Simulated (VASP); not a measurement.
# Al in VASP: single point with PBE

Aim: the single point of Al with PBE.

Everything below comes from runs of VASP 6.6.1. Logs are shortened: lines on timing, memory, paths and dates and some standing lists are left out, and cuts for length are marked.

### Step 1. The cell of the first run

The cell holds a slab with vacuum, 12 atoms: a = 5.714 Å, b = 5.714 Å, c = 22.175 Å, α = 90.00°, β = 90.00°, γ = 90.00°.

### Step 2. Single point, PBE

INCAR

```
SYSTEM = Al
  ALGO = Normal
  DIPOL = 0.5 0.5 0.274
  EDIFF = 1E-6
  ENCUT = 400
  GGA = PE
  GGA_COMPAT = .FALSE.
  IDIPOL = 3
  ISIF = 2
  ISMEAR = 0
  LASPH = .TRUE.
  LCHARG = .FALSE.
  LDIPOL = .TRUE.
  LREAL = .FALSE.
  LWAVE = .FALSE.
  NBANDS = 30
  NELM = 120
  NELMDL = -8
  PREC = Accurate
  SIGMA = 0.1
```

KPOINTS

```
k-points
0
G
  5 5 1
  0 0 0
```

POSCAR

```
Al
1.0
    5.7143028096      0.0000000000      0.0000000000
    0.0000000000      5.7143028096      0.0000000000
    0.0000000000      0.0000000000     22.1750227687
Al
12
Direct
    0.2500000000      0.2500000000      0.1803831293
    0.2500000000      0.7500000000      0.1803831293
    0.7500000000      0.2500000000      0.1803831293
    0.7500000000      0.7500000000      0.1803831293
    0.0000000000      0.0000000000      0.2744094920
    0.0000000000      0.5000000000      0.2744094920
    0.5000000000      0.0000000000      0.2744094920
    0.5000000000      0.5000000000      0.2744094920
    0.2500000000      0.2500000000      0.3686590473
    0.2500000000      0.7500000000      0.3686590473
    0.7500000000      0.2500000000      0.3686590473
    0.7500000000      0.7500000000      0.3686590473
```

Potentials or basis: VASP PAW PBE potentials, release 64 (Al).

Started as:

```
$ cat potpaw_PBE.64/Al/POTCAR > POTCAR
$ mpirun -np 1 vasp_std > vasp.out
```

OUTCAR:

```text
SYSTEM = Al
   EDIFF = 1E-6
   ENCUT = 400
   GGA = PE
   ISIF = 2
   ISMEAR = 0
   LASPH = .TRUE.
   LREAL = .FALSE.
   NELM = 120
   NELMDL = -8
   PREC = Accurate

 ion  position               nearest neighbor table
   1  0.250  0.250  0.180-   2 2.86   3 2.86   2 2.86   3 2.86   7 2.90   8 2.90   5 2.90   6 2.90

   2  0.250  0.750  0.180-   1 2.86   4 2.86   1 2.86   4 2.86   7 2.90   8 2.90   5 2.90   6 2.90

   3  0.750  0.250  0.180-   1 2.86   4 2.86   4 2.86   1 2.86   7 2.90   8 2.90   5 2.90   6 2.90

   4  0.750  0.750  0.180-   2 2.86   3 2.86   3 2.86   2 2.86   7 2.90   8 2.90   5 2.90   6 2.90

   5  0.000  0.000  0.274-   6 2.86   7 2.86   6 2.86   7 2.86   1 2.90   2 2.90   3 2.90   4 2.90
                            11 2.91  12 2.91   9 2.91  10 2.91
   6  0.000  0.500  0.274-   5 2.86   8 2.86   5 2.86   8 2.86   1 2.90   2 2.90   3 2.90   4 2.90
                            11 2.91  12 2.91   9 2.91  10 2.91
   7  0.500  0.000  0.274-   5 2.86   8 2.86   8 2.86   5 2.86   1 2.90   2 2.90   3 2.90   4 2.90
                            11 2.91  12 2.91   9 2.91  10 2.91
   8  0.500  0.500  0.274-   6 2.86   7 2.86   7 2.86   6 2.86   1 2.90   2 2.90   3 2.90   4 2.90
                            11 2.91  12 2.91   9 2.91  10 2.91
   9  0.250  0.250  0.369-  10 2.86  11 2.86  10 2.86  11 2.86   5 2.91   6 2.91   7 2.91   8 2.91
[... 11 lines left out ...]
  Lattice vectors:

 A1 = (   5.7143028096,   0.0000000000,   0.0000000000)
 A2 = (   0.0000000000,   5.7143028096,   0.0000000000)
 A3 = (   0.0000000000,   0.0000000000,  22.1750227687)

Analysis of symmetry for initial positions (statically):
=====================================================================
 Subroutine PRICEL returns following result:

  LATTYP: Found a simple tetragonal cell.
 ALAT       =     2.8571514048
 C/A-ratio  =     7.7612347499

  Lattice vectors:

 A1 = (   2.8571514048,   0.0000000000,   0.0000000000)
 A2 = (   0.0000000000,   2.8571514048,   0.0000000000)
 A3 = (   0.0000000000,   0.0000000000,  22.1750227687)

   4 primitive cells build up your supercell.

 Routine SETGRP: Setting up the symmetry group for a
 simple tetragonal supercell.

 Subroutine GETGRP returns: Found  8 space group operations
 (whereof  8 operations were pure point group operations)
 out of a pool of 16 trial point group operations.

The static configuration has the point symmetry C_4v.

Analysis of symmetry for dynamics (positions and initial velocities):
=====================================================================
 Subroutine PRICEL returns following result:

  LATTYP: Found a simple tetragonal cell.
 ALAT       =     2.8571514048
 C/A-ratio  =     7.7612347499

  Lattice vectors:

 A1 = (   2.8571514048,   0.0000000000,   0.0000000000)
 A2 = (   0.0000000000,   2.8571514048,   0.0000000000)
 A3 = (   0.0000000000,   0.0000000000,  22.1750227687)

   4 primitive cells build up your supercell.

 Routine SETGRP: Setting up the symmetry group for a
 simple tetragonal supercell.

 Subroutine GETGRP returns: Found  8 space group operations
 (whereof  8 operations were pure point group operations)
 out of a pool of 16 trial point group operations.

The dynamic configuration has the point symmetry C_4v.

 Subroutine INISYM returns: Found  8 space group operations
 (whereof  8 operations are pure point group operations),
 and found     4 'primitive' translations

----------------------------------------------------------------------------------------

                                     Primitive cell

  volume of cell :     181.0217

  direct lattice vectors                    reciprocal lattice vectors
     2.857151405  0.000000000  0.000000000     0.349998953  0.000000000  0.000000000
     0.000000000  2.857151405  0.000000000     0.000000000  0.349998953  0.000000000
     0.000000000  0.000000000 22.175022769     0.000000000  0.000000000  0.045095782

  length of vectors
     2.857151405  2.857151405 22.175022769     0.349998953  0.349998953  0.045095782

  position of ions in fractional coordinates (direct lattice)
     0.500000000  0.500000000  0.180383129
     0.000000000  0.000000000  0.274409492
     0.500000000  0.500000000  0.368659047

  ion indices of the primitive-cell ions
   primitive index   ion index
                 1           1
                 2           5
                 3           9

----------------------------------------------------------------------------------------

 KPOINTS: k-points

Automatic generation of k-mesh.
 Grid dimensions read from file:
 generate k-points for:    5    5    1

 Generating k-lattice:

  Cartesian coordinates                     Fractional coordinates (reciprocal lattice)
     0.034999895  0.000000000  0.000000000     0.200000000  0.000000000  0.000000000
     0.000000000  0.034999895  0.000000000     0.000000000  0.200000000  0.000000000
     0.000000000  0.000000000  0.045095782     0.000000000  0.000000000  1.000000000

  Length of vectors
     0.034999895  0.034999895  0.045095782

  Shift w.r.t. Gamma in fractional coordinates (k-lattice)
     0.000000000  0.000000000  0.000000000

 Subroutine IBZKPT returns following result:
 ===========================================

 Found      6 irreducible k-points:

 Following reciprocal coordinates:
            Coordinates               Weight
  0.000000  0.000000  0.000000      1.000000
  0.200000  0.000000  0.000000      4.000000
  0.400000  0.000000  0.000000      4.000000
  0.200000  0.200000  0.000000      4.000000
  0.400000  0.200000  0.000000      8.000000
  0.400000  0.400000  0.000000      4.000000
   k-points           NKPTS =      6   k-points in BZ     NKDIM =      6   number of bands    NBANDS=     30
   number of dos      NEDOS =    301   number of ions     NIONS =     12
   total plane-waves  NPLWV = 240000
   dimension x,y,z NGX =    40 NGY =   40 NGZ =  150
   dimension x,y,z NGXF=    80 NGYF=   80 NGZF=  300
   ions per type =              12
   NGX,Y,Z   is equivalent  to a cutoff of  11.64, 11.64, 11.25 a.u.
   NGXF,Y,Z  is equivalent  to a cutoff of  23.27, 23.27, 22.49 a.u.
 SYSTEM =  Al
   PREC   = accura    normal or accurate (medium, high low for compatibility)
   ISTART =      0    job   : 0-new  1-cont  2-samecut
   ICHARG =      2    charge: 1-file 2-atom 10-const
   ISPIN  =      1    spin polarized calculation?
   LNONCOLLINEAR =      F non collinear calculations
   LSORBIT =      F    spin-orbit coupling
   LASPH  =      T    aspherical Exc in radial PAW
   ENCUT  =  400.0 eV  29.40 Ry    5.42 a.u.   9.32  9.32 36.16*2*pi/ulx,y,z
   NELM   =    120;   NELMIN=  2; NELMDL= -8     # of ELM steps
   EDIFF  = 0.1E-05   stopping-criterion for ELM
   LREAL  =      F    real-space projection
   EDIFFG = 0.1E-04   stopping-criterion for IOM
   NSW    =      0    number of steps for IOM
   IBRION =     -1    ionic relax: 0-MD 1-quasi-New 2-CG
   NFREE  =      0    steps in history (QN), initial steepest desc. (CG)
   ISIF   =      2    stress and relaxation
   ISYM   =      2    0-nonsym 1-usesym 2-fastsym
   POTIM  = 0.5000    time-step for ionic-motion
   TEBEG  =    0.0;   TEEND  =   0.0 temperature during run
   PSTRESS=    0.0 pullay stress
   NELECT =      36.0000    total number of electrons
   NUPDOWN=      -1.0000    fix difference up-down
   EMIN   =  10.00;   EMAX   =-10.00  energy-range for DOS
   EFERMI =   0.00;   METHOD = LEGACY
   ISMEAR =     0;   SIGMA  =   0.10  broadening in eV -4-tet -1-fermi 0-gaus
   EFERMI_NEDOS =   21; number of points for ismear=-14 and -15
   IALGO  =     38    algorithm
   IMIX   =      4    mixing-type and parameters
     AMIX     =   0.40;   BMIX     =  1.00
     AMIX_MAG =   1.60;   BMIX_MAG =  1.00
  volume/ion in A,a.u.               =      60.34       407.20
  Fermi-wavevector in a.u.,A,eV,Ry     =   0.601975  1.137569  4.930404  0.362374
  Thomas-Fermi vector in A             =   1.654411
   LORBIT       =      0    0 simple, 1 ext, 2 COOP (PROOUT), +10 PAW based schemes
   GGA     = PE    functional components
   LHFCALC =     F    Hartree Fock is set to
   AEXX    =    0.0000 exact exchange contribution
   IVDW    =     0    specifies the selected vdW correction
   LEPSILON=     F    determine dielectric tensor
   LRPA    =     F    only Hartree local field effects (RPA)
 non-spin polarized calculation
 Gauss-broadening in eV      SIGMA  =   0.10
  energy-cutoff  :      400.00
  volume of cell :      724.09
 maximum number of plane-waves:     13205
 NGX is ok and might be reduce to    40

 dipolmoment           0.000000      0.000000      0.002757 electrons x Angstroem

 number of electron      36.0000001 magnetization

 dipolmoment           0.000000      0.000000     -0.000294 electrons x Angstroem

 Free energy of the ion-electron system (eV)
  ---------------------------------------------------
  ext. energy  EPLUGINS =         0.00000000
  ---------------------------------------------------
  free energy    TOTEN  =       -41.27204283 eV

  energy without entropy =      -41.25341066  energy(sigma->0) =      -41.26272674

 E-fermi :  -1.0477     XC(G=0):  -3.7211

 val. band max:       -1.1179787758   @ k =   0.4000   0.0000   0.0000
 cond. band min:      -1.0197613161   @ k =   0.0000   0.0000   0.0000
 fundamental gap:      0.0982174597
 Fermi energy:        -1.0477002109

 k-point     1 :       0.0000    0.0000    0.0000
  band No.  band energies     occupation
      1     -11.0968      2.00000
      2      -8.9927      2.00000
      3      -6.7050      2.00000
      4      -6.7050      2.00000
      5      -6.5937      2.00000
      6      -6.5937      2.00000
[... 187 lines left out ...]
     29       2.0199      0.00000
     30       2.4983      0.00000

------------------------ aborting loop because EDIFF is reached ----------------------------------------

 vacuum level on the upper side and lower side of the slab       (xc-potential included)        -0.127        -0.131

  FORCE on cell =-STRESS in cart. coord.  units (eV):
  Direction    XX          YY          ZZ          XY          YZ          ZX
  --------------------------------------------------------------------------------------
  -------------------------------------------------------------------------------------
  Total       -7.6222616     -7.6222616     -0.4613538      0.0000000      0.0000000      0.0000000
  in kB      -16.8656801    -16.8656801     -1.0208315      0.0000000      0.0000000      0.0000000
  external PRESSURE =     -11.5840639 kB  Pullay stress =       0.0000000 kB

 VOLUME and BASIS-vectors are now :
 -----------------------------------------------------------------------------
  energy-cutoff  :      400.00
  volume of cell :      724.09
      direct lattice vectors                 reciprocal lattice vectors
     5.714302810  0.000000000  0.000000000     0.174999476  0.000000000  0.000000000
     0.000000000  5.714302810  0.000000000     0.000000000  0.174999476  0.000000000
     0.000000000  0.000000000 22.175022769     0.000000000  0.000000000  0.045095782

 POSITION                                       TOTAL-FORCE (eV/Angst)
 -----------------------------------------------------------------------------------
      1.42858      1.42858      4.00000         0.000000     -0.000000      0.020457
      1.42858      4.28573      4.00000         0.000000     -0.000000      0.020457
      4.28573      1.42858      4.00000         0.000000     -0.000000      0.020457
      4.28573      4.28573      4.00000         0.000000     -0.000000      0.020457
      0.00000      0.00000      6.08504         0.000000     -0.000000      0.010730
      0.00000      2.85715      6.08504         0.000000      0.000000      0.010730
      2.85715      0.00000      6.08504         0.000000     -0.000000      0.010730
      2.85715      2.85715      6.08504         0.000000      0.000000      0.010730
      1.42858      1.42858      8.17502        -0.000000     -0.000000     -0.031187
      1.42858      4.28573      8.17502        -0.000000     -0.000000     -0.031187
      4.28573      1.42858      8.17502        -0.000000      0.000000     -0.031187
      4.28573      4.28573      8.17502        -0.000000     -0.000000     -0.031187
 -----------------------------------------------------------------------------------
    total drift:                               -0.000000      0.000000     -0.000083

  FREE ENERGIE OF THE ION-ELECTRON SYSTEM (eV)
  ---------------------------------------------------
  free  energy   TOTEN  =       -41.2720428257 eV

  energy  without entropy=      -41.2534106634  energy(sigma->0) =      -41.26272674

 vacuum level on the upper side and lower side of the slab         3.369         3.366
```

Run time: 3.1 min. Hardware: 1 thread of Intel Xeon 8481C, shared host; peak memory 0.51 GiB.

What came out:

- Free energy: -41.2720 eV
- Largest force: 0.031 eV/Å
- Band gap on the k mesh: zero (bands 18 and 19 overlap by 0.51 eV)

Forces in eV/Å, atoms in the order of the input:
```
Al   0.000  0.000  0.020
Al   0.000  0.000  0.020
Al   0.000  0.000  0.020
Al   0.000  0.000  0.020
Al   0.000  0.000  0.011
Al   0.000  0.000  0.011
Al   0.000  0.000  0.011
Al   0.000  0.000  0.011
Al   0.000  0.000 -0.031
Al   0.000  0.000 -0.031
Al   0.000  0.000 -0.031
Al   0.000  0.000 -0.031
```

Levels at points of the mesh, in eV from the Fermi level:
```csv
k point,band 14,band 15,band 16,band 17,band 18,band 19,band 20,band 21,band 22,band 23
"(0.00, 0.00, 0.00)",-1.75,-0.75,-0.75,-0.67,-0.32,0.03,0.03,0.06,0.06,1.53
```

The gap in the log of VASP goes by the Fermi energy; the results here count the filled bands.